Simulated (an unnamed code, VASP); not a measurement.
## CaScB2 in VASP and in the unnamed code

```xyz
4
Lattice="4.3624 0.0000 0.0000 0.0000 4.3624 0.0000 0.0000 0.0000 3.1377" Properties=species:S:1:pos:R:3 pbc="T T T"
Ca    2.1812    2.1812    1.5688
Sc    0.0000    0.0000    1.5688
B     0.0000    2.1812    0.0000
B     2.1812    0.0000    0.0000
```

Alike in both runs: task single point; functional PBE; k mesh 4 × 4 × 6; occupations gaussian, width 0.1 eV; collinear spin.

|  | VASP | unnamed code |
| --- | --- | --- |
| version | VASP 6.6.1 | unnamed code |
| potentials or method | VASP PAW PBE potentials, release 64 (Ca_sv, Sc_sv, B) | scalar-relativistic, plane waves, PAW |
| plane-wave cutoff (eV) | 520 | 420 |
| valence electrons in the cell | 27 | 27 |

|  | VASP | unnamed code | unnamed code less VASP |
| --- | --- | --- | --- |
| gap on the k mesh at the Fermi level (eV) | none | none | - |
| pressure (GPa) | 0.1 | -0.1 | -0.25 |
| traceless stress, the component that is largest in VASP (GPa) | 0.08 | 0.10 | +0.022 |
| net moment per atom (μB) | 0.00 | 0.00 | 0.000 |

A gap of «none» marks a metal or a gap that the smearing closes. The functional is the same, so the differences come from potentials, cutoffs and numerics. The unnamed code's warnings: seeded moment not kept.

The k mesh is coarse, so the values compare programs but aren't converged.

How long it took:

- unnamed code: 5.8 s of wall time on 1 thread of an Intel Xeon Platinum 8259CL (Skylake/Cascade Lake), started by `dft run input.yaml --threads 1 --pin off --max-ram 2048MiB --backend cpu --events-out ev --progress --plain --runs-dir out`.

Each run was timed once on a shared host, so it is rough. A run may also have computed things that aren't shown. The unnamed code was a development build. These times show the scale of the cost.
